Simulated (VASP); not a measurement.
# Al3Cu2 (P4/mmm) in VASP: single point with PBE

Aim: the single point of Al3Cu2 with PBE.

Program: VASP 6.6.1. These are calculated values, not measurements. Logs are shortened: lines on timing, memory, paths and dates and some standing lists are left out, and cuts for length are marked.

### 1 The cell of the first run

Symmetry: P4/mmm, No. 123, tetragonal system. Conventional cell: a = 3.821 Å, b = 3.821 Å, c = 5.317 Å, α = 90.00°, β = 90.00°, γ = 90.00°. Al (site symmetry 4/mmm) has 4 Cu at 1.91 Å within 2.5 Å. Within 3.5 Å of Al (site symmetry mmm) lie 2 Cu at 2.66 Å and 8 Al at 2.70 to 3.27 Å. Within 2.5 Å of Cu (site symmetry mmm) lie 2 Al at 1.91 Å.

### 2 Single point, PBE

The input, INCAR:

```
PREC     = Accurate       # precision mode
ENCUT    = 520            # plane-wave cutoff, eV
EDIFF    = 1E-7           # SCF threshold, eV
ISMEAR   = 0              # smearing method
SIGMA    = 0.1            # smearing width, eV
LREAL    = False          # projectors in reciprocal space
LASPH    = True           # aspherical terms in the spheres
NELM     = 80             # most SCF steps
ALGO     = Normal         # electronic algorithm
ISIF     = 2              # what is computed and relaxed
LWAVE    = False          # write WAVECAR
LCHARG   = False          # write CHGCAR
GGA      = PE             # functional
NBANDS   = 24             # bands
```

The input, KPOINTS:

```
regular mesh
0
Gamma
  4 4 4
```

The input, POSCAR:

```
Al3Cu2
1.0
    3.8208945000      0.0000000000      0.0000000000
    0.0000000000      3.8208945000      0.0000000000
    0.0000000000      0.0000000000      5.3165486800
Al Cu
3 2
Direct
    0.5000000000      0.5000000000      0.0000000000
    0.0000000000      0.5000000000      0.5000000000
    0.5000000000      0.0000000000      0.5000000000
    0.0000000000      0.5000000000      0.0000000000
    0.5000000000      0.0000000000      0.0000000000
```

Potentials or basis: VASP PAW PBE potentials, release 64 (Al, Cu).

The run is started by

```bash
$ cat potpaw_PBE.64/Al/POTCAR potpaw_PBE.64/Cu/POTCAR > POTCAR
$ mpirun -np 1 vasp_std > vasp.out
```

OUTCAR:

```text
PREC = Accurate
   ENCUT = 520
   EDIFF = 1E-7
   ISMEAR = 0
   LREAL = False
   LASPH = True
   NELM = 80
   ISIF = 2
   GGA = PE

 ion  position               nearest neighbor table
   1  0.500  0.500  0.000-   4 1.91   5 1.91   5 1.91   4 1.91   2 3.27   3 3.27   3 3.27   2 3.27
                             3 3.27   2 3.27   3 3.27   2 3.27
   2  0.000  0.500  0.500-   4 2.66   4 2.66   3 2.70   3 2.70   3 2.70   3 2.70   1 3.27   1 3.27
                             1 3.27   1 3.27
   3  0.500  0.000  0.500-   5 2.66   5 2.66   2 2.70   2 2.70   2 2.70   2 2.70   1 3.27   1 3.27
                             1 3.27   1 3.27
   4  0.000  0.500  0.000-   1 1.91   1 1.91   2 2.66   2 2.66   5 2.70   5 2.70   5 2.70   5 2.70

   5  0.500  0.000  0.000-   1 1.91   1 1.91   3 2.66   3 2.66   4 2.70   4 2.70   4 2.70   4 2.70

  LATTYP: Found a simple tetragonal cell.
 ALAT       =     3.8208945000
 C/A-ratio  =     1.3914408472

  Lattice vectors:

 A1 = (   3.8208945000,   0.0000000000,   0.0000000000)
 A2 = (   0.0000000000,   3.8208945000,   0.0000000000)
 A3 = (   0.0000000000,   0.0000000000,   5.3165486800)

Analysis of symmetry for initial positions (statically):
=====================================================================
 Subroutine PRICEL returns:
 Original cell was already a primitive cell.

 Routine SETGRP: Setting up the symmetry group for a
 simple tetragonal supercell.

 Subroutine GETGRP returns: Found 16 space group operations
 (whereof 16 operations were pure point group operations)
 out of a pool of 16 trial point group operations.

The static configuration has the point symmetry D_4h.

Analysis of symmetry for dynamics (positions and initial velocities):
=====================================================================
 Subroutine PRICEL returns:
 Original cell was already a primitive cell.

 Routine SETGRP: Setting up the symmetry group for a
 simple tetragonal supercell.

 Subroutine GETGRP returns: Found 16 space group operations
 (whereof 16 operations were pure point group operations)
 out of a pool of 16 trial point group operations.

The dynamic configuration has the point symmetry D_4h.

 Subroutine INISYM returns: Found 16 space group operations
 (whereof 16 operations are pure point group operations),
 and found     1 'primitive' translations

----------------------------------------------------------------------------------------

                                     Primitive cell

  volume of cell :      77.6175

  direct lattice vectors                    reciprocal lattice vectors
     3.820894500  0.000000000  0.000000000     0.261718820  0.000000000  0.000000000
     0.000000000  3.820894500  0.000000000     0.000000000  0.261718820  0.000000000
     0.000000000  0.000000000  5.316548680     0.000000000  0.000000000  0.188091948

  length of vectors
     3.820894500  3.820894500  5.316548680     0.261718820  0.261718820  0.188091948

  position of ions in fractional coordinates (direct lattice)
     0.500000000  0.500000000  0.000000000
     0.000000000  0.500000000  0.500000000
     0.500000000  0.000000000  0.500000000
     0.000000000  0.500000000  0.000000000
     0.500000000  0.000000000  0.000000000

  ion indices of the primitive-cell ions
   primitive index   ion index
                 1           1
                 2           2
                 3           3
                 4           4
                 5           5

----------------------------------------------------------------------------------------

 KPOINTS: regular mesh

Automatic generation of k-mesh.
 Grid dimensions read from file:
 generate k-points for:    4    4    4

 Generating k-lattice:

  Cartesian coordinates                     Fractional coordinates (reciprocal lattice)
     0.065429705  0.000000000  0.000000000     0.250000000  0.000000000  0.000000000
     0.000000000  0.065429705  0.000000000     0.000000000  0.250000000  0.000000000
     0.000000000  0.000000000  0.047022987     0.000000000  0.000000000  0.250000000

  Length of vectors
     0.065429705  0.065429705  0.047022987

  Shift w.r.t. Gamma in fractional coordinates (k-lattice)
     0.000000000  0.000000000  0.000000000

 Subroutine IBZKPT returns following result:
 ===========================================

 Found     18 irreducible k-points:

 Following reciprocal coordinates:
            Coordinates               Weight
  0.000000  0.000000  0.000000      1.000000
  0.250000  0.000000  0.000000      4.000000
  0.500000  0.000000  0.000000      2.000000
  0.250000  0.250000  0.000000      4.000000
  0.500000  0.250000  0.000000      4.000000
  0.500000  0.500000  0.000000      1.000000
[... 10 lines left out ...]
  0.500000  0.250000  0.500000      4.000000
  0.500000  0.500000  0.500000      1.000000
   k-points           NKPTS =     18   k-points in BZ     NKDIM =     18   number of bands    NBANDS=     24
   number of dos      NEDOS =    301   number of ions     NIONS =      5
   total plane-waves  NPLWV =  31360
   dimension x,y,z NGX =    28 NGY =   28 NGZ =   40
   dimension x,y,z NGXF=    56 NGYF=   56 NGZF=   80
   ions per type =               3   2
   NGX,Y,Z   is equivalent  to a cutoff of  12.18, 12.18, 12.51 a.u.
   NGXF,Y,Z  is equivalent  to a cutoff of  24.37, 24.37, 25.02 a.u.
 SYSTEM =  unknown system
   PREC   = accura    normal or accurate (medium, high low for compatibility)
   ISTART =      0    job   : 0-new  1-cont  2-samecut
   ICHARG =      2    charge: 1-file 2-atom 10-const
   ISPIN  =      1    spin polarized calculation?
   LNONCOLLINEAR =      F non collinear calculations
   LSORBIT =      F    spin-orbit coupling
   LASPH  =      T    aspherical Exc in radial PAW
   ENCUT  =  520.0 eV  38.22 Ry    6.18 a.u.   7.10  7.10  9.89*2*pi/ulx,y,z
   NELM   =     80;   NELMIN=  2; NELMDL= -5     # of ELM steps
   EDIFF  = 0.1E-06   stopping-criterion for ELM
   LREAL  =      F    real-space projection
   EDIFFG = 0.1E-05   stopping-criterion for IOM
   NSW    =      0    number of steps for IOM
   IBRION =     -1    ionic relax: 0-MD 1-quasi-New 2-CG
   NFREE  =      0    steps in history (QN), initial steepest desc. (CG)
   ISIF   =      2    stress and relaxation
   ISYM   =      2    0-nonsym 1-usesym 2-fastsym
   POTIM  = 0.5000    time-step for ionic-motion
   TEBEG  =    0.0;   TEEND  =   0.0 temperature during run
   PSTRESS=    0.0 pullay stress
   NELECT =      31.0000    total number of electrons
   NUPDOWN=      -1.0000    fix difference up-down
   EMIN   =  10.00;   EMAX   =-10.00  energy-range for DOS
   EFERMI =   0.00;   METHOD = LEGACY
   ISMEAR =     0;   SIGMA  =   0.10  broadening in eV -4-tet -1-fermi 0-gaus
   EFERMI_NEDOS =   21; number of points for ismear=-14 and -15
   IALGO  =     38    algorithm
   IMIX   =      4    mixing-type and parameters
     AMIX     =   0.40;   BMIX     =  1.00
     AMIX_MAG =   1.60;   BMIX_MAG =  1.00
  volume/ion in A,a.u.               =      15.52       104.76
  Fermi-wavevector in a.u.,A,eV,Ry     =   1.205615  2.278283 19.776182  1.453508
  Thomas-Fermi vector in A             =   2.341307
   LORBIT       =      0    0 simple, 1 ext, 2 COOP (PROOUT), +10 PAW based schemes
   GGA     = PE    functional components
   LHFCALC =     F    Hartree Fock is set to
   AEXX    =    0.0000 exact exchange contribution
   IVDW    =     0    specifies the selected vdW correction
   LEPSILON=     F    determine dielectric tensor
   LRPA    =     F    only Hartree local field effects (RPA)
 non-spin polarized calculation
 Gauss-broadening in eV      SIGMA  =   0.10
  energy-cutoff  :      520.00
  volume of cell :       77.62
 maximum number of plane-waves:      2106
   NGX = 15   NGY = 15   NGZ = 19

 number of electron      30.9999964 magnetization

 Free energy of the ion-electron system (eV)
  ---------------------------------------------------
  ext. energy  EPLUGINS =         0.00000000
  ---------------------------------------------------
  free energy    TOTEN  =       -11.91287943 eV

  energy without entropy =      -11.90048875  energy(sigma->0) =      -11.90668409

 E-fermi :   6.8110     XC(G=0): -10.5665

 val. band max:        6.8006480738   @ k =   0.5000   0.5000   0.2500
 cond. band min:       6.8367192841   @ k =   0.5000   0.2500   0.5000
 fundamental gap:      0.0360712103
 Fermi energy:         6.8109958909

 k-point     1 :       0.0000    0.0000    0.0000
  band No.  band energies     occupation
      1      -3.3215      2.00000
      2      -0.1570      2.00000
      3       1.4371      2.00000
      4       2.2199      2.00000
      5       2.2199      2.00000
      6       2.3221      2.00000
[... 16 lines left out ...]
     23      13.8853      0.00000
     24      14.7050      0.00000

 k-point     2 :       0.2500    0.0000    0.0000
  band No.  band energies     occupation
      1      -2.7075      2.00000
      2       0.2600      2.00000
      3       1.6274      2.00000
      4       1.9374      2.00000
      5       2.0201      2.00000
      6       2.2817      2.00000
[... 16 lines left out ...]
     23      13.9517      0.00000
     24      14.3639      0.00000

 k-point     3 :       0.5000    0.0000    0.0000
  band No.  band energies     occupation
      1      -1.4657      2.00000
      2      -0.0035      2.00000
      3       1.3072      2.00000
      4       1.6168      2.00000
      5       1.8049      2.00000
      6       2.1316      2.00000
[... 16 lines left out ...]
     23      14.3578      0.00000
     24      15.3192      0.00000
[... 352 lines left out ...]
 k-point    17 :       0.5000    0.2500    0.5000
  band No.  band energies     occupation
      1      -0.3435      2.00000
      2       0.6686      2.00000
      3       0.7993      2.00000
      4       1.5238      2.00000
      5       2.0222      2.00000
      6       2.3473      2.00000
[... 16 lines left out ...]
     23      14.9157      0.00000
     24      15.0489      0.00000

 k-point    18 :       0.5000    0.5000    0.5000
  band No.  band energies     occupation
      1       0.6265      2.00000
      2       0.6265      2.00000
      3       1.0233      2.00000
      4       1.7455      2.00000
      5       2.4509      2.00000
      6       2.4509      2.00000
[... 16 lines left out ...]
     23      14.0005      0.00000
     24      14.0005      0.00000

------------------------ aborting loop because EDIFF is reached ----------------------------------------

  FORCE on cell =-STRESS in cart. coord.  units (eV):
  Direction    XX          YY          ZZ          XY          YZ          ZX
  --------------------------------------------------------------------------------------
  -------------------------------------------------------------------------------------
  Total       26.2047807     26.2047807     -2.9873038      0.0000000      0.0000000      0.0000000
  in kB      540.9177401    540.9177401    -61.6637726      0.0000000      0.0000000      0.0000000
  external PRESSURE =     340.0572359 kB  Pullay stress =       0.0000000 kB

 VOLUME and BASIS-vectors are now :
 -----------------------------------------------------------------------------
  energy-cutoff  :      520.00
  volume of cell :       77.62
      direct lattice vectors                 reciprocal lattice vectors
     3.820894500  0.000000000  0.000000000     0.261718820  0.000000000  0.000000000
     0.000000000  3.820894500  0.000000000     0.000000000  0.261718820  0.000000000
     0.000000000  0.000000000  5.316548680     0.000000000  0.000000000  0.188091948

 POSITION                                       TOTAL-FORCE (eV/Angst)
 -----------------------------------------------------------------------------------
      1.91045      1.91045      0.00000         0.000000      0.000000      0.000000
      0.00000      1.91045      2.65827         0.000000      0.000000      0.000000
      1.91045      0.00000      2.65827         0.000000      0.000000      0.000000
      0.00000      1.91045      0.00000         0.000000      0.000000      0.000000
      1.91045      0.00000      0.00000         0.000000      0.000000      0.000000
 -----------------------------------------------------------------------------------
    total drift:                                0.000000     -0.000000     -0.000000

  FREE ENERGIE OF THE ION-ELECTRON SYSTEM (eV)
  ---------------------------------------------------
  free  energy   TOTEN  =       -11.9128794285 eV

  energy  without entropy=      -11.9004887483  energy(sigma->0) =      -11.90668409
```

It took 34 s on 1 thread of AMD EPYC 7R13 (Zen 3), shared host; peak memory 0.16 GiB.

What came out:

```
Free energy : -11.9129 eV
Pressure    : 34.0 GPa
```

Stress tensor (GPa, compression positive):
```
54.09  0.00  0.00
 0.00 54.09  0.00
 0.00  0.00 -6.17
```

Caveat: the k points lie up to 0.41 Å⁻¹ apart.
